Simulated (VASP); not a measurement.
Here is a VASP 6.6.1 calculation.

File INCAR:

```
SYSTEM = Ni
PREC = Accurate ; ENCUT = 520
EDIFF = 1E-6 ; ISMEAR = -1
SIGMA = 0.05 ; LREAL = .False.
LASPH = .True. ; NELM = 60
ALGO = Normal ; ISIF = 2
LWAVE = .False. ; LCHARG = .False.
GGA = PS ; NBANDS = 11
```

File KPOINTS:

```
regular mesh
0
Gamma
  13 13 13
  0 0 0
```

POSCAR

```
Ni
1.0
   -1.3837154700      1.3837154700      1.3837154700
    1.3837154700     -1.3837154700      1.3837154700
    1.3837154700      1.3837154700     -1.3837154700
Ni
1
Direct
    0.0000000000      0.0000000000      0.0000000000
```

Potentials or basis: VASP PAW PBE potentials, release 64 (Ni).

The run is started by

```sh
$ cat potpaw_PBE.64/Ni/POTCAR > POTCAR
$ mpirun -np 1 vasp_std > vasp.out
```

Q: Predict the band gap on the k mesh.

A: Zero (band 5 reaches 9.72 eV, above the bottom of band 6 at 8.73 eV).

Q: Estimate the pressure.

A: -4.3 GPa.

Caveat: the PAW data sets were made with another functional, which shifts forces and pressure a little; the run has no spin polarisation. Spin polarisation is off, so any magnetic state and its effect on volume and gap are missing.

Time and hardware: the PBEsol single point behind this took 6.8 s of wall time on one MPI rank of Intel Xeon 6975P-C. The host was shared with other jobs.
